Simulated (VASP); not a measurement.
# ZnC2 (I4/mmm) in VASP: further runs, part 3 of 3

VASP 6.6.1. Earlier steps stand in the parts before.

### 5 Relaxation of cell and atoms, PBE, target pressure 5 GPa, at which the enthalpy is minimised

INCAR reads:

```
SYSTEM = ZnC2
PREC = Accurate
ENCUT = 600
EDIFF = 1E-6
ISMEAR = 0
SIGMA = 0.01
LREAL = .FALSE.
LASPH = .TRUE.
NELM = 60
ALGO = Normal
ISIF = 3
LWAVE = .FALSE.
LCHARG = .FALSE.
GGA = PE
IBRION = 2
NSW = 80
EDIFFG = -0.001
PSTRESS = 50.0
```

KPOINTS reads:

```
regular mesh
0
G
  8 8 8
  0 0 0
```

POSCAR reads:

```
ZnC2
1.0
   -2.1502781349      2.1502781349      2.5131542088
    2.1502781349     -2.1502781349      2.5131542088
    2.1502781349      2.1502781349     -2.5131542088
Zn C
1 2
Direct
    0.0000000000      0.0000000000      0.0000000000
    0.6233051663      0.6233051663      0.0000000000
    0.3766948337      0.3766948337      0.0000000000
```

Potentials or basis: VASP PAW PBE potentials, release 64 (Zn, C).

Started as:

```console
> cat potpaw_PBE.64/Zn/POTCAR potpaw_PBE.64/C/POTCAR > POTCAR
> mpirun -np 1 vasp_std > vasp.out
```

OUTCAR:

```text
SYSTEM = ZnC2
   PREC = Accurate
   ENCUT = 600
   EDIFF = 1E-6
   ISMEAR = 0
   LREAL = .FALSE.
   LASPH = .TRUE.
   NELM = 60
   ISIF = 3
   GGA = PE
   IBRION = 2
   NSW = 80
   EDIFFG = -0.001
   PSTRESS = 50.0

 ion  position               nearest neighbor table
   1  0.000  0.000  0.000-   2 1.89   3 1.89
   2  0.623  0.623  0.000-   3 1.24   1 1.89
   3  0.377  0.377  0.000-   2 1.24   1 1.89

  LATTYP: Found a body centered tetragonal cell.
 ALAT       =     4.3005562698
 C/A-ratio  =     1.1687577379

  Lattice vectors:

 A1 = (  -2.1502781349,   2.1502781349,   2.5131542088)
 A2 = (   2.1502781349,  -2.1502781349,   2.5131542088)
 A3 = (   2.1502781349,   2.1502781349,  -2.5131542088)

Analysis of symmetry for initial positions (statically):
[... 186 lines left out ...]
  external PRESSURE =     -47.6161272 kB  Pullay stress =      50.0000000 kB
[... 923 lines left out ...]
      3      -5.5604      2.00000
      4      -5.5311      2.00000
      5      -5.2118      2.00000
      6      -5.1945      2.00000
      7      -3.8847      2.00000
      8      -2.2061      2.00000
      9      -1.2483      2.00000
     10      -1.0279      2.00000
     11       4.3867      0.00000
     12       4.6544      0.00000
     13       7.1705      0.00000
     14       9.9377      0.00000

 [... further k-points ...]

[... ionic steps 4 to 35 ...]

--------------------------------------- Ionic step       36  -------------------------------------------

 number of electron      19.9999995 magnetization

------------------------ aborting loop because EDIFF is reached ----------------------------------------
[... 73 lines left out ...]
--------------------------------------- Ionic step       38  -------------------------------------------

 number of electron      19.9999995 magnetization

 Free energy of the ion-electron system (eV)
  ---------------------------------------------------
  ext. energy  EPLUGINS =         0.00000000
  ---------------------------------------------------
  free energy    TOTEN  =       -16.75854648 eV

  energy without entropy =      -16.75854648  energy(sigma->0) =      -16.75854648

 E-fermi :   1.1178     XC(G=0): -10.2419

 val. band max:        1.0389236399   @ k =  -0.2500   0.2500   0.2500
 cond. band min:       4.2794059972   @ k =   0.5000   0.5000   0.0000
 fundamental gap:      3.2404823573
 Fermi energy:         1.1177681879
[... 442 lines left out ...]
  energy  without entropy=      -16.7585464788  energy(sigma->0) =      -16.75854648

  enthalpy is  TOTEN    =       -15.5690083900 eV   P V=        1.1895380888

 reached required accuracy - stopping structural energy minimisation
```

Wall time 5.5 min (1 thread of AMD EPYC 9R45 (Zen 5), shared host); peak memory 0.19 GiB.

Results:

```yaml
Free_energy: -16.7585 eV
Relaxed_volume: 12.71 Å³/atom
Relaxed_cell: a = 3.733 Å, b = 3.733 Å, c = 3.733 Å, α = 117.37°, β = 117.37°, γ = 94.62°
Space_group_after_relaxing_to_0.05_Å: I4/mmm (No. 139)
Energy_change_on_relaxing_the_enthalpy_is_what_falls: +31.4 meV/atom
Ionic_steps: 38
Pressure_after_relaxing: 5.0 GPa
Band_gap_on_the_k_mesh: 3.24 eV, indirect (least direct gap 4.07 eV)
```

The path:
| step | energy change (eV) | largest force (eV/Å) | pressure (GPa) | volume (Å³) |
| --- | --- | --- | --- | --- |
| 1 | 0.0000 | 0.0411 | 0.24 | 46.48 |
| 2 | 0.0554 | 1.1680 | 7.08 | 43.45 |
| 3 | 0.0401 | 0.9933 | 5.90 | 43.90 |
| 4 | 0.0426 | 0.1508 | 5.78 | 43.23 |
| 5 | 0.0658 | 1.1983 | 5.61 | 42.11 |
| 6 | 0.0624 | 1.0840 | 5.49 | 41.47 |
| 7 | 0.0712 | 0.7581 | 5.52 | 39.56 |
| 8 | 0.1885 | 0.1814 | 7.53 | 35.82 |
| 9 | 0.1100 | 0.4498 | 6.04 | 37.72 |
| 10 | 0.1145 | 0.4280 | 6.11 | 37.58 |
| 11 | 0.1021 | 0.3343 | 6.43 | 37.92 |
| 12 | 0.1044 | 0.1505 | 6.33 | 37.84 |
| 13 | 0.0932 | 0.0147 | 5.04 | 38.15 |
| 14 | 0.0928 | 0.0099 | 4.98 | 38.16 |
| 15 | 0.0932 | 0.0153 | 5.06 | 38.15 |
| 16 | 0.0931 | 0.0070 | 5.02 | 38.15 |
| 17 | 0.0931 | 0.0044 | 5.01 | 38.15 |
| 18 | 0.0931 | 0.0024 | 4.93 | 38.15 |
| 19 | 0.0931 | 0.0004 | 4.97 | 38.15 |
| 20 | 0.0931 | 0.0010 | 4.96 | 38.15 |
| 21 | 0.0931 | 0.0001 | 4.96 | 38.15 |
| 22 | 0.0931 | 0.0006 | 4.96 | 38.15 |
| 23 | 0.0931 | 0.0010 | 4.96 | 38.15 |
| 24 | 0.0931 | 0.0012 | 4.95 | 38.15 |
| 25 | 0.0933 | 0.0040 | 4.97 | 38.15 |
| 26 | 0.0939 | 0.0089 | 4.98 | 38.13 |
| 27 | 0.0941 | 0.0093 | 5.01 | 38.12 |
| 28 | 0.0940 | 0.0003 | 4.99 | 38.12 |
| 29 | 0.0940 | 0.0006 | 4.98 | 38.12 |
| 30 | 0.0941 | 0.0026 | 5.01 | 38.12 |
| 31 | 0.0940 | 0.0022 | 4.97 | 38.12 |
| 32 | 0.0942 | 0.0022 | 5.01 | 38.12 |
| 33 | 0.0942 | 0.0009 | 4.98 | 38.12 |
| 34 | 0.0942 | 0.0011 | 5.02 | 38.12 |
| 35 | 0.0942 | 0.0012 | 5.00 | 38.12 |
| 36 | 0.0942 | 0.0010 | 5.01 | 38.12 |
| 37 | 0.0942 | 0.0031 | 4.98 | 38.12 |
| 38 | 0.0942 | 0.0009 | 5.01 | 38.12 |

Final structure:
```
CELL_PARAMETERS angstrom
-1.94024 1.94024 2.53133
1.94024 -1.94024 2.53133
1.94024 1.94024 -2.53133
ATOMIC_POSITIONS crystal
Zn 0.00000 0.00000 0.00000
C 0.62274 0.62274 0.00000
C 0.37726 0.37726 0.00000
```

Levels at points of the mesh, in eV from the valence-band top:
| k point | band 8 | band 9 | band 10 | band 11 | band 12 | band 13 |
| --- | --- | --- | --- | --- | --- | --- |
| (0.00, 0.00, 0.00) | -3.46 | -0.74 | -0.74 | 4.73 | 4.73 | 7.99 |
| (0.50, 0.00, 0.00) | -2.79 | -1.03 | -0.62 | 3.50 | 4.21 | 6.75 |
| (0.50, 0.50, 0.00) | -4.36 | -2.91 | -1.20 | 3.24 | 7.53 | 8.08 |
| (0.50, 0.50, 0.50) | -2.86 | -2.86 | -2.05 | 5.01 | 7.29 | 7.75 |

Caveat: the cell is relaxed towards a set pressure, so the enthalpy falls and the energy may rise; the volume moved by over 15 % at a fixed basis, so the end points are rough.

### 6 Relaxation of cell and atoms, PBE, target pressure 41 GPa, at which the enthalpy is minimised

INCAR reads:

```
  PREC = Accurate
  ENCUT = 600
  EDIFF = 1E-6
  ISMEAR = 0
  SIGMA = 0.01
  LREAL = F
  LASPH = T
  NELM = 60
  ALGO = Normal
  ISIF = 3
  LWAVE = F
  LCHARG = F
  GGA = PE
  IBRION = 2
  NSW = 80
  EDIFFG = -0.001
  PSTRESS = 410.0
```

KPOINTS reads:

```
Automatic mesh
0
Gamma
  8 8 8
```

POSCAR is that of step 5.

Potentials or basis: VASP PAW PBE potentials, release 64 (Zn, C).

Started as:

```console
> cat potpaw_PBE.64/Zn/POTCAR potpaw_PBE.64/C/POTCAR > POTCAR
> mpirun -np 1 vasp_std > vasp.out
```

It took 8.8 min on 1 thread of AMD EPYC 9R45 (Zen 5), shared host; peak memory 0.19 GiB.

Results (log left out):

```
Free energy                                            : -15.5543 eV
Relaxed volume                                         : 9.09 Å³/atom
Relaxed cell                                           : a = 3.440 Å, b = 3.440 Å, c = 3.440 Å, α = 123.18°, β = 123.18°, γ = 84.57°
Space group after relaxing (to 0.05 Å)                 : I4/mmm (No. 139)
Energy change on relaxing (the enthalpy is what falls) : +432.8 meV/atom
Ionic steps                                            : 57
Pressure after relaxing                                : 41.0 GPa
Band gap on the k mesh                                 : 0.72 eV, indirect (least direct gap 2.88 eV)
```

The path:
```
step  energy change (eV)  largest force (eV/Å)  pressure (GPa)  volume (Å³)
   1              0.0000                0.0411            0.24        46.48
   3              0.8384                6.5188           35.47        37.37
   5              1.2052                6.1248           36.91        32.90
   7              1.8266                4.3992           55.99        26.27
   9              1.4405                0.9999           53.49        27.07
  11              1.1411                0.4764           38.37        27.97
  13              1.1476                0.5445           39.06        27.92
  15              1.2119                0.2331           37.15        27.63
  17              1.2453                0.0919           39.07        27.49
  19              1.2844                0.2745           40.44        27.33
  21              1.3050                0.0002           40.70        27.25
  23              1.3126                0.0520           41.28        27.22
  25              1.3121                0.0321           41.19        27.22
  27              1.3070                0.0001           41.22        27.24
  29              1.3056                0.0092           41.26        27.25
  31              1.3008                0.0189           41.09        27.27
  33              1.2987                0.0031           41.09        27.28
  35              1.2985                0.0044           41.04        27.28
  37              1.2978                0.0057           41.04        27.28
  39              1.2978                0.0058           41.01        27.28
  41              1.2973                0.0018           40.98        27.28
  43              1.2975                0.0006           40.98        27.28
  45              1.2975                0.0029           40.98        27.28
  47              1.2977                0.0029           40.99        27.28
  49              1.2977                0.0029           40.99        27.28
  51              1.2979                0.0034           41.00        27.28
  53              1.2982                0.0008           41.01        27.28
  55              1.2983                0.0061           40.99        27.28
  57              1.2984                0.0003           41.01        27.28
```

Final structure:
```
CELL_PARAMETERS angstrom
-1.63682 1.63682 2.54520
1.63682 -1.63682 2.54520
1.63682 1.63682 -2.54520
ATOMIC_POSITIONS crystal
Zn 0.00000 0.00000 0.00000
C 0.62200 0.62200 0.00000
C 0.37800 0.37800 0.00000
```

Levels at points of the mesh, in eV from the valence-band top:
```tsv
k point	band 8	band 9	band 10	band 11	band 12	band 13
(0.00, 0.00, 0.00)	-3.33	-2.34	-2.34	3.10	3.10	8.35
(0.50, 0.00, 0.00)	-4.94	-1.92	-1.41	3.39	3.48	6.88
(0.50, 0.50, 0.00)	-6.33	-4.06	-4.00	0.72	6.79	7.23
(0.50, 0.50, 0.50)	-4.92	-4.92	-1.90	3.52	6.74	7.17
```

Caveat: the cell is relaxed towards a set pressure, so the enthalpy falls and the energy may rise; the volume moved by over 15 % at a fixed basis, so the end points are rough. As with any semilocal functional, this PBE gap is likely too small.

### 7 Summary

| cell | gap on the mesh (eV) | pressure (GPa) |
| --- | --- | --- |
| relaxed to 21 GPa | 1.68 | 21.0 |
| relaxed to 2 GPa | 3.62 | 2.0 |
| relaxed to 13 GPa | 2.27 | 13.0 |
| relaxed to 5 GPa | 3.24 | 5.0 |
| relaxed to 41 GPa | 0.72 | 41.0 |

Alike in all rows: task relaxation of cell and atoms; level PBE; potentials or basis VASP PAW PBE potentials, release 64 (Zn, C); no spin polarisation; k mesh 8 × 8 × 8; cutoff (eV) 600; smearing gaussian 0.01 eV.

Caveats: the cell is relaxed towards a set pressure, so the enthalpy falls and the energy may rise; the volume moved by over 15 % at a fixed basis, so the end points are rough (some runs).

Total energies depend on the potentials used, so only differences within one code and one set of settings carry meaning.
